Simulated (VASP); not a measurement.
# HfS2 (r_r1.a) in VASP: single point with PBE+D4

Aim: the single point of HfS2 (r_r1.a) with PBE+D4.

Program: VASP 6.6.1. These are calculated values, not measurements. Logs are shortened: lines on timing, memory, paths and dates and some standing lists are left out, and cuts for length are marked.

## 1. The cell of the first run

The cell holds a slab with vacuum, 3 atoms: a = 3.595 Å, b = 3.595 Å, c = 22.480 Å, α = 90.00°, β = 90.00°, γ = 120.00°.

## 2. Single point, PBE+D4

INCAR reads:

```
SYSTEM = HfS2
PREC = Accurate
ENCUT = 400
EDIFF = 1E-6
ISMEAR = 0
SIGMA = 0.04
LREAL = .False.
LASPH = .True.
NELM = 120
ALGO = Normal
ISIF = 2
LWAVE = .False.
LCHARG = .False.
LDIPOL = .True.
IDIPOL = 3
DIPOL = 0.5 0.5 0.399
GGA = PE
IVDW = 13
NBANDS = 18
GGA_COMPAT = .False.
NELMDL = -8
```

KPOINTS reads:

```
Automatic mesh
0
Gamma
  12 12 1
  0 0 0
```

POSCAR reads:

```
HfS2
1.0
    3.5953302845      0.0000000000      0.0000000000
   -1.7976651423      3.1136473614      0.0000000000
    0.0000000000      0.0000000000     22.4800000000
S Hf
2 1
Direct
    0.3333333333      0.6666666667      0.3340916072
    0.6666666667      0.3333333333      0.4644380594
    0.0000000000      0.0000000000      0.3991232713
```

Potentials or basis: VASP PAW PBE potentials, release 64 (S, Hf_pv).

Run with:

```sh
> cat potpaw_PBE.64/S/POTCAR potpaw_PBE.64/Hf_pv/POTCAR > POTCAR
> mpirun -np 1 vasp_std > vasp.out
```

OUTCAR:

```text
SYSTEM = HfS2
   PREC = Accurate
   ENCUT = 400
   EDIFF = 1E-6
   ISMEAR = 0
   LREAL = .False.
   LASPH = .True.
   NELM = 120
   ISIF = 2
   GGA = PE
   IVDW = 13
   NELMDL = -8

 ion  position               nearest neighbor table
   1  0.333  0.667  0.334-   3 2.54   3 2.54   3 2.54
   2  0.667  0.333  0.464-   3 2.54   3 2.54   3 2.54
   3  0.000  0.000  0.399-   1 2.54   1 2.54   1 2.54   2 2.54   2 2.54   2 2.54

  LATTYP: Found a hexagonal cell.
 ALAT       =     3.5953302845
 C/A-ratio  =     6.2525549035

  Lattice vectors:

 A1 = (   3.5953302845,   0.0000000000,   0.0000000000)
 A2 = (  -1.7976651423,   3.1136473614,   0.0000000000)
 A3 = (   0.0000000000,   0.0000000000,  22.4800000000)

Analysis of symmetry for initial positions (statically):
=====================================================================
 Subroutine PRICEL returns:
 Original cell was already a primitive cell.

 Routine SETGRP: Setting up the symmetry group for a
 hexagonal supercell.

 Subroutine GETGRP returns: Found  6 space group operations
 (whereof  6 operations were pure point group operations)
 out of a pool of 24 trial point group operations.

The static configuration has the point symmetry C_3v.

Analysis of symmetry for dynamics (positions and initial velocities):
=====================================================================
 Subroutine PRICEL returns:
 Original cell was already a primitive cell.

 Routine SETGRP: Setting up the symmetry group for a
 hexagonal supercell.

 Subroutine GETGRP returns: Found  6 space group operations
 (whereof  6 operations were pure point group operations)
 out of a pool of 24 trial point group operations.

The dynamic configuration has the point symmetry C_3v.

 Subroutine INISYM returns: Found  6 space group operations
 (whereof  6 operations are pure point group operations),
 and found     1 'primitive' translations

----------------------------------------------------------------------------------------

                                     Primitive cell

  volume of cell :     251.6544

  direct lattice vectors                    reciprocal lattice vectors
     3.595330285  0.000000000  0.000000000     0.278138563  0.160583374  0.000000000
    -1.797665142  3.113647361  0.000000000     0.000000000  0.321166749  0.000000000
     0.000000000  0.000000000 22.480000000     0.000000000  0.000000000  0.044483986

  length of vectors
     3.595330285  3.595330285 22.480000000     0.321166749  0.321166749  0.044483986

  position of ions in fractional coordinates (direct lattice)
     0.333333333  0.666666667  0.334091607
     0.666666667  0.333333333  0.464438059
     0.000000000  0.000000000  0.399123271

  ion indices of the primitive-cell ions
   primitive index   ion index
                 1           1
                 2           2
                 3           3

----------------------------------------------------------------------------------------

 KPOINTS: Automatic mesh

Automatic generation of k-mesh.
 Grid dimensions read from file:
 generate k-points for:   12   12    1

 Generating k-lattice:

  Cartesian coordinates                     Fractional coordinates (reciprocal lattice)
     0.023178214  0.013381948  0.000000000     0.083333333  0.000000000  0.000000000
     0.000000000  0.026763896  0.000000000     0.000000000  0.083333333  0.000000000
     0.000000000  0.000000000  0.044483986     0.000000000  0.000000000  1.000000000

  Length of vectors
     0.026763896  0.026763896  0.044483986

  Shift w.r.t. Gamma in fractional coordinates (k-lattice)
     0.000000000  0.000000000  0.000000000

 Subroutine IBZKPT returns following result:
 ===========================================

 Found     19 irreducible k-points:

 Following reciprocal coordinates:
            Coordinates               Weight
  0.000000  0.000000  0.000000      1.000000
  0.083333 -0.000000  0.000000      6.000000
  0.166667  0.000000  0.000000      6.000000
  0.250000  0.000000  0.000000      6.000000
  0.333333  0.000000  0.000000      6.000000
  0.416667 -0.000000  0.000000      6.000000
[... 11 lines left out ...]
  0.333333  0.250000  0.000000     12.000000
  0.333333  0.333333  0.000000      2.000000
   k-points           NKPTS =     19   k-points in BZ     NKDIM =     19   number of bands    NBANDS=     18
   number of dos      NEDOS =    301   number of ions     NIONS =      3
   total plane-waves  NPLWV =  86400
   dimension x,y,z NGX =    24 NGY =   24 NGZ =  150
   dimension x,y,z NGXF=    48 NGYF=   48 NGZF=  300
   ions per type =               2   1
   NGX,Y,Z   is equivalent  to a cutoff of  11.10, 11.10, 11.09 a.u.
   NGXF,Y,Z  is equivalent  to a cutoff of  22.19, 22.19, 22.19 a.u.
 SYSTEM =  HfS2
   PREC   = accura    normal or accurate (medium, high low for compatibility)
   ISTART =      0    job   : 0-new  1-cont  2-samecut
   ICHARG =      2    charge: 1-file 2-atom 10-const
   ISPIN  =      1    spin polarized calculation?
   LNONCOLLINEAR =      F non collinear calculations
   LSORBIT =      F    spin-orbit coupling
   LASPH  =      T    aspherical Exc in radial PAW
   ENCUT  =  400.0 eV  29.40 Ry    5.42 a.u.   5.86  5.86 36.66*2*pi/ulx,y,z
   NELM   =    120;   NELMIN=  2; NELMDL= -8     # of ELM steps
   EDIFF  = 0.1E-05   stopping-criterion for ELM
   LREAL  =      F    real-space projection
   EDIFFG = 0.1E-04   stopping-criterion for IOM
   NSW    =      0    number of steps for IOM
   IBRION =     -1    ionic relax: 0-MD 1-quasi-New 2-CG
   NFREE  =      0    steps in history (QN), initial steepest desc. (CG)
   ISIF   =      2    stress and relaxation
   ISYM   =      2    0-nonsym 1-usesym 2-fastsym
   POTIM  = 0.5000    time-step for ionic-motion
   TEBEG  =    0.0;   TEEND  =   0.0 temperature during run
   PSTRESS=    0.0 pullay stress
   NELECT =      22.0000    total number of electrons
   NUPDOWN=      -1.0000    fix difference up-down
   EMIN   =  10.00;   EMAX   =-10.00  energy-range for DOS
   EFERMI =   0.00;   METHOD = LEGACY
   ISMEAR =     0;   SIGMA  =   0.04  broadening in eV -4-tet -1-fermi 0-gaus
   EFERMI_NEDOS =   21; number of points for ismear=-14 and -15
   IALGO  =     38    algorithm
   IMIX   =      4    mixing-type and parameters
     AMIX     =   0.40;   BMIX     =  1.00
     AMIX_MAG =   1.60;   BMIX_MAG =  1.00
  volume/ion in A,a.u.               =      83.88       566.08
  Fermi-wavevector in a.u.,A,eV,Ry     =   0.726576  1.373029  7.182683  0.527912
  Thomas-Fermi vector in A             =   1.817583
   LORBIT       =      0    0 simple, 1 ext, 2 COOP (PROOUT), +10 PAW based schemes
   GGA     = PE    functional components
   LHFCALC =     F    Hartree Fock is set to
   AEXX    =    0.0000 exact exchange contribution
   IVDW    =    13    specifies the selected vdW correction
   LEPSILON=     F    determine dielectric tensor
   LRPA    =     F    only Hartree local field effects (RPA)
 non-spin polarized calculation
 Gauss-broadening in eV      SIGMA  =   0.04
  energy-cutoff  :      400.00
  volume of cell :      251.65
 maximum number of plane-waves:      4600
 NGX is ok and might be reduce to    24
   NGX = 11   NGY = 11   NGZ = 73

 dipolmoment           0.000000      0.000000     -0.000001 electrons x Angstroem

 number of electron      22.0000002 magnetization

 dipolmoment           0.000000      0.000000      0.001305 electrons x Angstroem

 Free energy of the ion-electron system (eV)
  ---------------------------------------------------
  ext. energy  EPLUGINS =         0.00000000
  ---------------------------------------------------
  free energy    TOTEN  =       -22.90982958 eV

  energy without entropy =      -22.90982958  energy(sigma->0) =      -22.90982958

 E-fermi :  -3.5654     XC(G=0):  -2.9912

 val. band max:       -3.7666341754   @ k =   0.0000   0.0000   0.0000
 cond. band min:      -2.6198209900   @ k =   0.5000   0.0000   0.0000
 fundamental gap:      1.1468131854
 Fermi energy:        -3.5653596398

 k-point     1 :       0.0000    0.0000    0.0000
  band No.  band energies     occupation
      1     -34.4148      2.00000
      2     -34.3003      2.00000
      3     -34.3003      2.00000
      4     -16.6886      2.00000
      5     -15.3006      2.00000
      6      -7.9779      2.00000
[... 10 lines left out ...]
     17       1.9167      0.00000
     18       2.1552      0.00000

 k-point     2 :       0.0833   -0.0000    0.0000
  band No.  band energies     occupation
      1     -34.4120      2.00000
      2     -34.3148      2.00000
      3     -34.3036      2.00000
      4     -16.6057      2.00000
      5     -15.3038      2.00000
      6      -7.8847      2.00000
[... 10 lines left out ...]
     17       1.8777      0.00000
     18       2.3220      0.00000

 k-point     3 :       0.1667    0.0000    0.0000
  band No.  band energies     occupation
      1     -34.4044      2.00000
      2     -34.3539      2.00000
      3     -34.3124      2.00000
      4     -16.3728      2.00000
      5     -15.3117      2.00000
      6      -7.6334      2.00000
[... 10 lines left out ...]
     17       2.3606      0.00000
     18       2.7342      0.00000

 k-point     4 :       0.2500    0.0000    0.0000
  band No.  band energies     occupation
      1     -34.4077      2.00000
      2     -34.3930      2.00000
      3     -34.3244      2.00000
      4     -16.0404      2.00000
      5     -15.3139      2.00000
      6      -7.4525      2.00000
[... 270 lines left out ...]
      4     -15.3109      2.00000
      5     -15.2825      2.00000
      6      -7.8050      2.00000
[... 10 lines left out ...]
     17       4.0872      0.00000
     18       4.3269      0.00000

 k-point    18 :       0.3333    0.2500    0.0000
  band No.  band energies     occupation
      1     -34.4723      2.00000
      2     -34.4114      2.00000
      3     -34.3689      2.00000
      4     -15.2876      2.00000
      5     -15.1481      2.00000
      6      -7.8871      2.00000
[... 10 lines left out ...]
     17       4.0850      0.00000
     18       4.5376      0.00000

 k-point    19 :       0.3333    0.3333    0.0000
  band No.  band energies     occupation
      1     -34.4464      2.00000
      2     -34.4460      2.00000
      3     -34.3676      2.00000
      4     -15.2025      2.00000
      5     -15.1775      2.00000
      6      -7.5534      2.00000
[... 10 lines left out ...]
     17       4.1577      0.00000
     18       5.3952      0.00000

------------------------ aborting loop because EDIFF is reached ----------------------------------------

 vacuum level on the upper side and lower side of the slab       (xc-potential included)        -0.127        -0.146

  DFT-D4 for vdW energy calculation

  Edisp (eV):   -0.59584

  FORCE on cell =-STRESS in cart. coord.  units (eV):
  Direction    XX          YY          ZZ          XY          YZ          ZX
  --------------------------------------------------------------------------------------
  -------------------------------------------------------------------------------------
  Total       0.29824     0.29824    -0.24401    -0.00000    -0.00000     0.00000
  in kB       1.89874     1.89874    -1.55354    -0.00000    -0.00000     0.00000
  external pressure =        0.75 kB  Pullay stress =        0.00 kB

 VOLUME and BASIS-vectors are now :
 -----------------------------------------------------------------------------
  energy-cutoff  :      400.00
  volume of cell :      251.65
      direct lattice vectors                 reciprocal lattice vectors
     3.595330285  0.000000000  0.000000000     0.278138563  0.160583374  0.000000000
    -1.797665142  3.113647361  0.000000000     0.000000000  0.321166749  0.000000000
     0.000000000  0.000000000 22.480000000     0.000000000  0.000000000  0.044483986

 POSITION                                       TOTAL-FORCE (eV/Angst)
 -----------------------------------------------------------------------------------
     -0.00000      2.07576      7.51038        -0.000000      0.000000      0.047722
      1.79767      1.03788     10.44057        -0.000000      0.000000     -0.105822
      0.00000      0.00000      8.97229         0.000000     -0.000000      0.058101
 -----------------------------------------------------------------------------------
    total drift:                                0.000000      0.000000     -0.001079

  FREE ENERGIE OF THE ION-ELECTRON SYSTEM (eV)
  ---------------------------------------------------
  free  energy   TOTEN  =       -23.5056692147 eV

  energy  without entropy=      -23.5056692147  energy(sigma->0) =      -23.50566921

 vacuum level on the upper side and lower side of the slab         2.404         2.383
```

Wall time 75 s (1 thread of Intel Xeon Platinum 8488C (Sapphire Rapids), shared host); peak memory 0.27 GiB.

What came out:

```yaml
Free_energy: -23.5057 eV
Largest_force: 0.106 eV/Å
Band_gap_on_the_k_mesh: 1.15 eV, indirect (least direct gap 2.07 eV)
Dispersion_energy_per_atom: -0.199 eV
```

Forces on the atoms (eV/Å):
```
S    0.000  0.000  0.048
S    0.000  0.000 -0.106
Hf   0.000  0.000  0.058
```

Caveat: spin-orbit coupling is left out, which moves the levels of the heavy elements.
